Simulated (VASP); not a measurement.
Input of a VASP 6.6.1 run:

The input INCAR:

```
SYSTEM = SnO
PREC = Accurate
ENCUT = 600
EDIFF = 1E-6
ISMEAR = 0
SIGMA = 0.1
LREAL = .False.
LASPH = .True.
NELM = 120
ALGO = Normal
ISIF = 2
LWAVE = .False.
LCHARG = .False.
NBANDS = 28
GGA_COMPAT = .False.
```

File KPOINTS:

```
Automatic mesh
0
Gamma
  6 4 4
  0 0 0
```

The input POSCAR:

```
SnO
1.0
    3.3550050000      0.0000000000      0.0000000000
    0.0000000000      5.6741040000      0.0000000000
    0.0000000000      0.0000000000      4.2219700000
Sn O
2 2
Direct
    0.0000000000      0.2319090000      0.5131440000
    0.5000000000      0.7680910000      0.0131440000
    0.0000000000      0.8912500000      0.7368570000
    0.5000000000      0.1087500000      0.2368570000
```

Potentials or basis: VASP PAW LDA potentials, release 64 (Sn_d, O).

The run is started by

```bash
$ cat potpaw_LDA.64/Sn_d/POTCAR potpaw_LDA.64/O/POTCAR > POTCAR
$ mpirun -np 1 vasp_std > vasp.out
```

Problem. Estimate the largest force.

Solution. 0.649 eV/Å.

Problem. Predict the band gap on the k mesh.

Solution. 1.60 eV (least direct gap 2.35 eV).

Problem. Estimate the pressure.

Solution. -5.3 GPa.

Forces in eV/Å, atoms in the order of the input:
```
Sn   0.000 -0.620 -0.192
Sn   0.000  0.620 -0.192
O    0.000  0.176  0.192
O    0.000 -0.176  0.192
```

Caveat: the cell stands under tension; spin-orbit coupling is left out, which moves the levels of the heavy elements. A k mesh can miss the band edges.

The LDA single point behind this (4 atoms in its input) took 2.1 min of wall time on one MPI rank of Intel Xeon 8481C. The host was shared with other jobs, which can slow a run.
